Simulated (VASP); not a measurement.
# Mg32ZnO32 (a cell with a defect) in VASP: single point with PBEsol

Aim: the single point of Mg32ZnO32 (a cell with a defect) with PBEsol.

Program: VASP 6.6.1. These are calculated values, not measurements. Logs are shortened: lines on timing, memory, paths and dates and some standing lists are left out, and cuts for length are marked.

### Step 1. The cell of the first run

The cell holds a defect, 65 atoms: a = 8.429 Å, b = 8.429 Å, c = 8.429 Å, α = 90.00°, β = 90.00°, γ = 90.00°.

### Step 2. Single point, PBEsol

INCAR

```
PREC = Accurate ; ENCUT = 520
EDIFF = 1E-6 ; ISMEAR = -1
SIGMA = 0.05 ; LREAL = Auto
LASPH = T ; NELM = 120
ALGO = Normal ; ISIF = 2
LWAVE = F ; LCHARG = T
GGA = PS ; LELF = T
LVHAR = T ; NBANDS = 172
ISYM = 0 ; GGA_COMPAT = F
```

KPOINTS

```
Automatic mesh
0
Gamma
  1 1 1
  0.25 0.25 0.25
```

POSCAR

```
Mg32ZnO32
1.0
    8.4288080000      0.0000000000      0.0000000000
    0.0000000000      8.4288080000      0.0000000000
    0.0000000000      0.0000000000      8.4288080000
O Mg Zn
32 32 1
Direct
    0.2482360000      0.0002800000      0.0012750000
    0.2451610000      0.0042930000      0.4955840000
    0.2451530000      0.4946190000      0.0052950000
    0.2314420000      0.4812560000      0.4820610000
    0.7484240000      0.9978160000      0.9987760000
    0.7510010000      0.0003960000      0.4986580000
    0.7510110000      0.4977090000      0.0014000000
    0.7549110000      0.4946000000      0.4955530000
    0.9979840000      0.2473780000      0.9991030000
    0.9960300000      0.2454260000      0.4987380000
    0.9955100000      0.7475290000      0.0013930000
    0.9916550000      0.7505810000      0.4955090000
    0.4980640000      0.2447800000      0.0015230000
    0.5011450000      0.2410370000      0.4954900000
    0.5011760000      0.7506360000      0.0053050000
    0.5158110000      0.7656670000      0.4784400000
    0.9979830000      0.9981410000      0.2483610000
    0.9955230000      0.0003930000      0.7485240000
    0.9960160000      0.4977330000      0.2463940000
    0.9916070000      0.4945420000      0.7515530000
    0.4980880000      0.0005130000      0.2457880000
    0.5011810000      0.0043680000      0.7515480000
    0.5011380000      0.4945390000      0.2419750000
    0.5159200000      0.4773450000      0.7668060000
    0.2482860000      0.2454630000      0.2464470000
    0.2451010000      0.2410560000      0.7515370000
    0.2451190000      0.7505630000      0.2420480000
    0.2282830000      0.7650530000      0.7660660000
    0.7487190000      0.2474090000      0.2483920000
    0.7510810000      0.2448410000      0.7485010000
    0.7510700000      0.7475270000      0.2458380000
    0.7549150000      0.7506300000      0.7515350000
    0.9981180000      0.9977010000      0.9986780000
    0.9932980000      0.0028060000      0.4984240000
    0.9932270000      0.4974570000      0.0038230000
    0.9964100000      0.4958230000      0.4967570000
    0.4982990000      0.0030230000      0.0039900000
    0.5002140000      0.9994560000      0.4961670000
    0.5001940000      0.4952050000      0.0004600000
    0.5257150000      0.4702510000      0.4711410000
    0.2480410000      0.2426160000      0.0038200000
    0.2463230000      0.2459970000      0.4967680000
    0.2458100000      0.7495910000      0.0002680000
    0.2211340000      0.7748470000      0.4714960000
    0.7482730000      0.2475470000      0.9986630000
    0.7534780000      0.2426360000      0.4984650000
    0.7536330000      0.7477130000      0.0039770000
    0.7498360000      0.7496980000      0.4961830000
    0.2480360000      0.0028070000      0.2436600000
    0.2458100000      0.9992690000      0.7505360000
    0.2462790000      0.4957850000      0.2469120000
    0.2209780000      0.4704350000      0.7759530000
    0.7482660000      0.9976800000      0.2485240000
    0.7536430000      0.0030190000      0.7486720000
    0.7534860000      0.4974930000      0.2436030000
    0.7498350000      0.4952230000      0.7506260000
    0.9981780000      0.2475950000      0.2485820000
    0.9932430000      0.2426250000      0.7489390000
    0.9932820000      0.7479830000      0.2436450000
    0.9954820000      0.7496460000      0.7506050000
    0.4985270000      0.2426060000      0.2435880000
    0.5002410000      0.2448760000      0.7507050000
    0.5002480000      0.7497570000      0.2458410000
    0.5266580000      0.7761440000      0.7770110000
    0.3748440000      0.6236130000      0.6248030000
```

Potentials or basis: VASP PAW PBE potentials, release 64 (O, Mg, Zn).

The run is started by

```sh
$ cat potpaw_PBE.64/O/POTCAR potpaw_PBE.64/Mg/POTCAR potpaw_PBE.64/Zn/POTCAR > POTCAR
$ mpirun -np 1 vasp_std > vasp.out
```

OUTCAR:

```text
PREC = Accurate
   ENCUT = 520
   EDIFF = 1E-6
   ISMEAR = -1
   LREAL = Auto
   LASPH = T
   NELM = 120
   ISIF = 2
   GGA = PS
   ISYM = 0

 ion  position               nearest neighbor table
   1  0.248  0.000  0.001-  41 2.04  49 2.04  37 2.11  33 2.11  43 2.11  50 2.11
   2  0.245  0.004  0.496-  44 1.96  42 2.04  34 2.12  49 2.12  50 2.15  38 2.15
   3  0.245  0.495  0.005-  52 1.95  51 2.04  35 2.12  41 2.12  43 2.15  39 2.15
   4  0.231  0.481  0.482-  36 1.99  51 1.99  42 1.99  65 2.09  44 2.48  52 2.48  40 2.48
   5  0.748  0.998  0.999-  33 2.10  45 2.10  53 2.11  47 2.11  54 2.11  37 2.11
   6  0.751  0.000  0.499-  46 2.04  34 2.04  54 2.11  53 2.11  48 2.11  38 2.11
   7  0.751  0.498  0.001-  55 2.04  35 2.04  47 2.11  45 2.11  56 2.11  39 2.11
   8  0.755  0.495  0.496-  40 1.95  36 2.04  55 2.12  46 2.12  56 2.15  48 2.15
   9  0.998  0.247  0.999-  57 2.10  33 2.10  45 2.10  41 2.11  35 2.11  58 2.11
  10  0.996  0.245  0.499-  46 2.04  34 2.05  57 2.11  58 2.11  42 2.11  36 2.11
  11  0.996  0.748  0.001-  47 2.04  59 2.04  35 2.11  33 2.11  43 2.11  60 2.11
  12  0.992  0.751  0.496-  44 1.96  48 2.04  59 2.12  34 2.13  36 2.15  60 2.15
  13  0.498  0.245  0.002-  37 2.04  61 2.04  41 2.11  45 2.11  39 2.11  62 2.11
  14  0.501  0.241  0.495-  40 1.95  38 2.04  61 2.12  46 2.13  42 2.15  62 2.15
  15  0.501  0.751  0.005-  64 1.95  63 2.03  37 2.13  47 2.13  43 2.15  39 2.15
  16  0.516  0.766  0.478-  63 1.97  38 1.98  48 1.98  65 2.09  44 2.49  40 2.49  64 2.52
  17  0.998  0.998  0.248-  57 2.10  33 2.10  53 2.10  49 2.11  34 2.11  59 2.11
[... 66 lines left out ...]
                            46 2.92  34 2.92  33 2.95  45 2.95  50 2.96  56 2.96  42 3.01  36 3.01
  59  0.993  0.748  0.244-  31 2.04  11 2.04  17 2.11  19 2.11  27 2.12  12 2.12  44 2.73  47 2.86
                            55 2.92  35 2.92  33 2.95  53 2.95  43 2.96  48 2.96  51 3.01  36 3.01
  60  0.995  0.750  0.751-  28 1.97  32 2.03  18 2.11  11 2.11  12 2.15  20 2.15  54 2.95  47 2.95
                            33 2.96  50 2.98  43 2.98  48 2.98  56 2.98  34 3.01  35 3.01  36 3.03
  61  0.499  0.243  0.244-  13 2.04  21 2.04  25 2.11  29 2.11  14 2.12  23 2.12  40 2.72  37 2.86
                            41 2.92  49 2.92  53 2.95  45 2.95  39 2.96  38 2.96  42 3.01  51 3.01
  62  0.500  0.245  0.751-  24 1.97  22 2.03  13 2.11  30 2.11  26 2.15  14 2.15  37 2.95  54 2.95
                            45 2.96  56 2.98  38 2.98  39 2.98  50 2.98  41 3.01  46 3.01  42 3.03
  63  0.500  0.750  0.246-  16 1.97  15 2.03  21 2.11  31 2.11  27 2.15  23 2.15  37 2.95  47 2.95
                            53 2.96  48 2.98  39 2.98  38 2.98  43 2.98  49 3.01  55 3.01  51 3.03
  64  0.527  0.776  0.777-  22 1.95  32 1.95  15 1.95  65 2.22  28 2.52  16 2.52  24 2.52  54 2.72
                            37 2.72  47 2.72  50 3.03  48 3.03  56 3.03  43 3.03  38 3.03  39 3.03
  65  0.375  0.624  0.625-   4 2.09  28 2.09  24 2.09  16 2.09  64 2.22  40 2.23  52 2.23  44 2.23

IMPORTANT INFORMATION: All symmetrisations will be switched off!
NOSYMM: (Re-)initialisation of all symmetry stuff for point group C_1.

----------------------------------------------------------------------------------------

                                     Primitive cell

  volume of cell :     598.8230

  direct lattice vectors                    reciprocal lattice vectors
     8.428808000  0.000000000  0.000000000     0.118640738  0.000000000  0.000000000
     0.000000000  8.428808000  0.000000000     0.000000000  0.118640738  0.000000000
     0.000000000  0.000000000  8.428808000     0.000000000  0.000000000  0.118640738

  length of vectors
     8.428808000  8.428808000  8.428808000     0.118640738  0.118640738  0.118640738

  position of ions in fractional coordinates (direct lattice)
     0.248236000  0.000280000  0.001275000
     0.245161000  0.004293000  0.495584000
     0.245153000  0.494619000  0.005295000
     0.231442000  0.481256000  0.482061000
     0.748424000  0.997816000  0.998776000
     0.751001000  0.000396000  0.498658000
[... 57 lines left out ...]
     0.526658000  0.776144000  0.777011000
     0.374844000  0.623613000  0.624803000

  ion indices of the primitive-cell ions
   primitive index   ion index
                 1           1
                 2           2
                 3           3
                 4           4
                 5           5
                 6           6
[... 57 lines left out ...]
                64          64
                65          65

----------------------------------------------------------------------------------------

 KPOINTS: Automatic mesh

Automatic generation of k-mesh.
 Grid dimensions read from file:
 generate k-points for:    1    1    1

 Generating k-lattice:

  Cartesian coordinates                     Fractional coordinates (reciprocal lattice)
     0.118640738  0.000000000  0.000000000     1.000000000  0.000000000  0.000000000
     0.000000000  0.118640738  0.000000000     0.000000000  1.000000000  0.000000000
     0.000000000  0.000000000  0.118640738     0.000000000  0.000000000  1.000000000

  Length of vectors
     0.118640738  0.118640738  0.118640738

  Shift w.r.t. Gamma in fractional coordinates (k-lattice)
     0.250000000  0.250000000  0.250000000

 Subroutine IBZKPT returns following result:
 ===========================================

 Found      4 irreducible k-points:

 Following reciprocal coordinates:
            Coordinates               Weight
  0.250000  0.250000  0.250000      2.000000
 -0.250000  0.250000  0.250000      2.000000
 -0.250000 -0.250000  0.250000      2.000000
  0.250000 -0.250000  0.250000      2.000000
   k-points           NKPTS =      4   k-points in BZ     NKDIM =      4   number of bands    NBANDS=    172
   number of dos      NEDOS =    301   number of ions     NIONS =     65
   total plane-waves  NPLWV = 262144
   dimension x,y,z NGX =    64 NGY =   64 NGZ =   64
   dimension x,y,z NGXF=   128 NGYF=  128 NGZF=  128
   ions per type =              32  32   1
   NGX,Y,Z   is equivalent  to a cutoff of  12.62, 12.62, 12.62 a.u.
   NGXF,Y,Z  is equivalent  to a cutoff of  25.25, 25.25, 25.25 a.u.
 SYSTEM =  unknown system
   PREC   = accura    normal or accurate (medium, high low for compatibility)
   ISTART =      0    job   : 0-new  1-cont  2-samecut
   ICHARG =      2    charge: 1-file 2-atom 10-const
   ISPIN  =      1    spin polarized calculation?
   LNONCOLLINEAR =      F non collinear calculations
   LSORBIT =      F    spin-orbit coupling
   LASPH  =      T    aspherical Exc in radial PAW
   ENCUT  =  520.0 eV  38.22 Ry    6.18 a.u.  15.67 15.67 15.67*2*pi/ulx,y,z
   NELM   =    120;   NELMIN=  2; NELMDL= -5     # of ELM steps
   EDIFF  = 0.1E-05   stopping-criterion for ELM
   LREAL  =      T    real-space projection
   EDIFFG = 0.1E-04   stopping-criterion for IOM
   NSW    =      0    number of steps for IOM
   IBRION =     -1    ionic relax: 0-MD 1-quasi-New 2-CG
   NFREE  =      0    steps in history (QN), initial steepest desc. (CG)
   ISIF   =      2    stress and relaxation
   ISYM   =      0    0-nonsym 1-usesym 2-fastsym
   POTIM  = 0.5000    time-step for ionic-motion
   TEBEG  =    0.0;   TEEND  =   0.0 temperature during run
   PSTRESS=    0.0 pullay stress
   NELECT =     268.0000    total number of electrons
   NUPDOWN=      -1.0000    fix difference up-down
   EMIN   =  10.00;   EMAX   =-10.00  energy-range for DOS
   EFERMI =   0.00;   METHOD = LEGACY
   ISMEAR =    -1;   SIGMA  =   0.05  broadening in eV -4-tet -1-fermi 0-gaus
   EFERMI_NEDOS =   21; number of points for ismear=-14 and -15
   IALGO  =     38    algorithm
   IMIX   =      4    mixing-type and parameters
     AMIX     =   0.40;   BMIX     =  1.00
     AMIX_MAG =   1.60;   BMIX_MAG =  1.00
  volume/ion in A,a.u.               =       9.21        62.17
  Fermi-wavevector in a.u.,A,eV,Ry     =   1.252238  2.366387 21.335301  1.568100
  Thomas-Fermi vector in A             =   2.386148
   LORBIT       =      0    0 simple, 1 ext, 2 COOP (PROOUT), +10 PAW based schemes
   GGA     = PS    functional components
   LHFCALC =     F    Hartree Fock is set to
   AEXX    =    0.0000 exact exchange contribution
   IVDW    =     0    specifies the selected vdW correction
   LEPSILON=     F    determine dielectric tensor
   LRPA    =     F    only Hartree local field effects (RPA)
 non-spin polarized calculation
  energy-cutoff  :      520.00
  volume of cell :      598.82
 maximum number of plane-waves:     16125
 NGX is ok and might be reduce to    64

 number of electron     268.0000008 magnetization

 Free energy of the ion-electron system (eV)
  ---------------------------------------------------
  ext. energy  EPLUGINS =         0.00000000
  ---------------------------------------------------
  free energy    TOTEN  =      -391.01542008 eV

  energy without entropy =     -391.01541951  energy(sigma->0) =     -391.01541979

 E-fermi :   8.2524     XC(G=0): -11.4260

 val. band max:        7.4748158611   @ k =   0.2500  -0.2500   0.2500
 cond. band min:       9.0226946932   @ k =   0.2500   0.2500   0.2500
 fundamental gap:      1.5478788321
 Fermi energy:         8.2524477429

 k-point     1 :       0.2500    0.2500    0.2500
  band No.  band energies     occupation
      1     -13.9690      2.00000
      2     -13.6183      2.00000
      3     -13.6172      2.00000
      4     -13.5205      2.00000
      5     -13.3027      2.00000
      6     -13.3020      2.00000
[... 585 lines left out ...]
    145      11.5858      0.00000
    146      11.6801      0.00000
 [bands above 146 left out]

------------------------ aborting loop because EDIFF is reached ----------------------------------------

  FORCE on cell =-STRESS in cart. coord.  units (eV):
  Direction    XX          YY          ZZ          XY          YZ          ZX
  --------------------------------------------------------------------------------------
  -------------------------------------------------------------------------------------
  Total       33.9156932     33.9568062     33.9766302     -0.1675014     -0.2159175     -0.1685367
  in kB       90.7429299     90.8529294     90.9059694     -0.4481573     -0.5776968     -0.4509272
  external PRESSURE =      90.8339429 kB  Pullay stress =       0.0000000 kB

 VOLUME and BASIS-vectors are now :
 -----------------------------------------------------------------------------
  energy-cutoff  :      520.00
  volume of cell :      598.82
      direct lattice vectors                 reciprocal lattice vectors
     8.428808000  0.000000000  0.000000000     0.118640738  0.000000000  0.000000000
     0.000000000  8.428808000  0.000000000     0.000000000  0.118640738  0.000000000
     0.000000000  0.000000000  8.428808000     0.000000000  0.000000000  0.118640738

 POSITION                                       TOTAL-FORCE (eV/Angst)
 -----------------------------------------------------------------------------------
      2.09233      0.00236      0.01075        -0.000737     -0.016640     -0.013663
      2.06641      0.03618      4.17718         0.010572      0.000241      0.010557
      2.06635      4.16905      0.04463         0.006860      0.008106      0.002310
      1.95078      4.05641      4.06320        -0.024940     -0.028448     -0.023914
      6.30832      8.41040      8.41849        -0.001865      0.000421      0.000725
      6.33004      0.00334      4.20309        -0.015543     -0.017933     -0.003664
[... 57 lines left out ...]
      4.43910      6.54197      6.54928        -0.011614     -0.011672     -0.005002
      3.15949      5.25631      5.26634        -0.009588     -0.008813     -0.003244
 -----------------------------------------------------------------------------------
    total drift:                                0.013423      0.032644      0.018441

  FREE ENERGIE OF THE ION-ELECTRON SYSTEM (eV)
  ---------------------------------------------------
  free  energy   TOTEN  =      -391.0154200782 eV

  energy  without entropy=     -391.0154195085  energy(sigma->0) =     -391.01541979
```

It took 13 min on 1 thread of Oxide Virtual Turin-like, shared host; peak memory 0.69 GiB.

What came out:

* Free energy: -391.0154 eV
* Pressure: 9.1 GPa
* Largest force: 0.050 eV/Å
* Band gap on the k mesh: 1.55 eV

Forces on the atoms (eV/Å):
```
O   -0.001 -0.017 -0.014
O    0.011  0.000  0.011
O    0.007  0.008  0.002
O   -0.025 -0.028 -0.024
O   -0.002  0.000  0.001
O   -0.016 -0.018 -0.004
O   -0.019 -0.001 -0.016
O   -0.001  0.012  0.010
O   -0.003 -0.003 -0.011
O    0.002  0.003 -0.002
O    0.004  0.000 -0.002
O   -0.015 -0.001  0.003
O    0.003  0.004 -0.003
O   -0.003 -0.016  0.004
O   -0.006 -0.005  0.001
O    0.034  0.029  0.010
O   -0.002 -0.011 -0.004
O    0.001 -0.002 -0.003
O    0.002 -0.001  0.004
O   -0.016  0.005 -0.005
O    0.000 -0.003  0.004
O   -0.006  0.001 -0.002
O   -0.003  0.004 -0.014
O    0.035  0.020  0.024
O   -0.001  0.001  0.001
O    0.003 -0.017 -0.005
O    0.004  0.000 -0.015
O    0.014  0.036  0.032
O   -0.011 -0.003 -0.004
O   -0.002  0.002  0.001
O   -0.002 -0.001  0.004
O    0.002 -0.007 -0.003
Mg   0.010  0.000  0.000
Mg  -0.010  0.010 -0.001
Mg  -0.007 -0.001  0.007
Mg  -0.002 -0.011 -0.009
Mg  -0.004  0.007  0.007
Mg   0.009  0.015 -0.005
Mg   0.011 -0.006  0.013
Mg  -0.024  0.013  0.014
Mg  -0.001 -0.008  0.007
Mg  -0.010 -0.002 -0.008
Mg  -0.005  0.011  0.011
Mg   0.013 -0.026  0.014
Mg   0.000  0.010  0.001
Mg   0.010 -0.012 -0.002
Mg   0.006 -0.003  0.007
Mg   0.015  0.010 -0.004
Mg  -0.001  0.009 -0.009
Mg  -0.006  0.013  0.013
Mg  -0.008 -0.007 -0.003
Mg   0.016  0.016 -0.023
Mg   0.002  0.003  0.008
Mg   0.008  0.008 -0.003
Mg   0.010 -0.002 -0.010
Mg   0.014 -0.007  0.013
Mg   0.009  0.010  0.010
Mg  -0.004 -0.005 -0.006
Mg  -0.006 -0.006 -0.006
Mg  -0.011  0.004  0.005
Mg  -0.005 -0.007 -0.006
Mg   0.004 -0.010  0.005
Mg   0.003  0.003 -0.009
Mg  -0.012 -0.012 -0.005
Zn  -0.010 -0.009 -0.003
```

Caveat: the PAW data sets were made with another functional, which shifts forces and pressure a little.
